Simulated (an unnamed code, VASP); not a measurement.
## CO2: VASP beside the unnamed code

```xyz
6
Lattice="-1.9548 1.9548 2.9673 1.9548 -1.9548 2.9673 1.9548 1.9548 -2.9673" Properties=species:S:1:pos:R:3 pbc="T T T"
C     0.0000    0.0000    0.0000
C     0.0000    1.9548    1.4837
O     0.6543    0.9774    0.7418
O    -0.9774    1.3005    2.2255
O     1.3005    0.9774    3.7092
O     2.9322    0.6543   -0.7418
```

Alike in both runs: task single point; functional r2SCAN; k mesh 10 × 10 × 10; no spin polarisation.

```csv
,VASP,unnamed code
version,VASP 6.6.1,unnamed code
potentials or method,"VASP PAW PBE potentials, release 64 (C, O)","plane waves, PAW"
plane-wave cutoff (eV),520,500
occupations,"gaussian, width 0.01 eV",fixed
valence electrons in the cell,32,32
```

The unnamed code gave:

```
gap on the k mesh at the Fermi level (eV)                     : 8.59
pressure (GPa)                                                : 0.0
traceless stress, the component that is largest in VASP (GPa) : 0.00
rms of the force components (eV/Å)                            : 0.000
```

**Question.** What did VASP give for the same quantities?

**Answer.** gap on the k mesh at the Fermi level (eV): 8.48; pressure (GPa): 2.2; traceless stress, the component that is largest in VASP (GPa): -0.27; rms of the force components (eV/Å): 0.061.

VASP's potentials were made for PBE, not for r2SCAN. Atom by atom the forces differ by 0.061 eV/Å (rms over components).

How long it took:

- unnamed code: 6.8 s of wall time on 4 threads of an Arm Neoverse V1, started by `dft run input.yaml --threads 4 --pin off --max-ram 7372MiB --backend cpu --events-out ev --progress --plain --runs-dir out`.

Each run was timed once on a host shared with other jobs, which can slow it. A time includes anything else that the run computed. The unnamed code was a development build.
